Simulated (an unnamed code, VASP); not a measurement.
## ZrB: VASP beside the unnamed code

```
Zr B
1.0
     3.30629    0.00000    0.00000
     0.00000    3.35484    0.00000
     0.00000    0.00000    2.94334
Zr B
1 1
Direct
  0.00000 0.50000 0.14302
  0.50000 0.00000 0.76847
```

Alike in both runs: task relaxation of cell and atoms; functional PBE; k mesh 6 × 6 × 6; occupations gaussian, width 0.1 eV; no spin polarisation.

|  | VASP | unnamed code |
| --- | --- | --- |
| version | VASP 6.6.1 | unnamed code |
| potentials or method | VASP PAW PBE potentials, release 64 (Zr_sv, B), cutoff 600 eV | scalar-relativistic, plane waves, PAW |
| valence electrons in the cell | 15 | 15 |

The unnamed code gave:

* gap on the k mesh at the Fermi level, each at its own relaxed structure (eV): none
* relaxed volume (Å³/atom): 13.74
* relaxed cell length with the largest relative difference (Å): 3.169

Task: Which values does VASP return?

Result: gap on the k mesh at the Fermi level, each at its own relaxed structure (eV): none; relaxed volume (Å³/atom): 13.75; relaxed cell length with the largest relative difference (Å): 3.167.

A gap of «none» marks a metal or a gap that the smearing closes.

Noted on VASP's run: the volume moved by over 15 %.

How long it took:

- unnamed code: 15 s of wall time on 1 thread of an Intel Xeon at 2.8 GHz (Skylake/Cascade Lake), started by `dft run input.yaml --threads 1 --pin off --max-ram 2560MiB --backend cpu --events-out ev --progress --plain --runs-dir out`.

Each run was timed once on a host shared with other jobs, which can slow it. The unnamed code's time covers its whole relaxation, of 7 steps. The unnamed code was a development build. These times show the scale of the cost.
